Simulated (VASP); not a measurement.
Set up this calculation in VASP 6.6.1, as the native input.

| Item | Value |
| --- | --- |
| Task | single point |
| Functional | r2SCAN |
| Potentials or basis | VASP PAW PBE potentials, release 64 (Sn_d, O) |
| Cutoff | 520 eV |
| k mesh | 7 × 7 × 10 |
| Occupations | fermi-dirac, width 0.05 eV |
| Spin | no spin polarisation |
| Dipole correction | no |
| Further INCAR settings | ALGO = Normal; EDIFF = 1e-07; NBANDS = 35 |

The system is SnO2 (rutile type).

```
Sn O
1.0
     3.86430    0.00000    0.00000
     0.00000    3.86430    0.00000
     0.00000    0.00000    3.01098
Sn O
2 4
Direct
  0.00000 0.00000 0.00000
  0.50000 0.50000 0.50000
  0.31349 0.31349 0.00000
  0.68651 0.68651 0.00000
  0.81349 0.18651 0.50000
  0.18651 0.81349 0.50000
```

The input as run:

POSCAR

```
SnO2
1.0
    3.8643013652      0.0000000000      0.0000000000
    0.0000000000      3.8643013652      0.0000000000
    0.0000000000      0.0000000000      3.0109771242
Sn O
2 4
Direct
    0.0000000000      0.0000000000      0.0000000000
    0.5000000000      0.5000000000      0.5000000000
    0.3134873093      0.3134873093      0.0000000000
    0.6865126907      0.6865126907      0.0000000000
    0.8134873093      0.1865126907      0.5000000000
    0.1865126907      0.8134873093      0.5000000000
```

INCAR.step1

```
SYSTEM = SnO2
ALGO = Normal
EDIFF = 1E-4
ENCUT = 520
GGA = PE
ISMEAR = -1
LASPH = .True.
LCHARG = .False.
LREAL = .False.
LWAVE = .True.
NBANDS = 35
NELM = 80
PREC = Accurate
SIGMA = 0.05
```

INCAR.step2

```
SYSTEM = SnO2
ALGO = Normal
EDIFF = 1E-7
ENCUT = 520
ISIF = 2
ISMEAR = -1
ISTART = 1
LASPH = .True.
LCHARG = .False.
LMIXTAU = .True.
LREAL = .False.
LWAVE = .False.
METAGGA = R2SCAN
NBANDS = 35
NELM = 80
PREC = Accurate
SIGMA = 0.05
```

KPOINTS

```
k-points
0
Gamma
  7 7 10
  0 0 0
```

Potentials or basis: VASP PAW PBE potentials, release 64 (Sn_d, O).

Run with:

```console
$ cat potpaw_PBE.64/Sn_d/POTCAR potpaw_PBE.64/O/POTCAR > POTCAR
$ cp INCAR.step1 INCAR
$ mpirun -np 1 vasp_std > vasp.out
$ cp INCAR.step2 INCAR
$ mpirun -np 1 vasp_std > vasp.out
```

It gave:

```json
{"Pressure": "285.6 GPa", "Largest force": "0.289 eV/Å", "Band gap on the k mesh": "6.76 eV (least direct gap 8.33 eV)"}
```

Caveat: the stress differs along the axes, from 284 to 289 GPa; the PAW data sets were made with another functional, which shifts forces and pressure a little; spin-orbit coupling is left out, which moves the levels of the heavy elements.

Wall time 2.5 min on 1 thread of Intel(R) Xeon(R) 6975P-C (Granite Rapids), with other jobs on the host, peak memory 0.21 GiB.
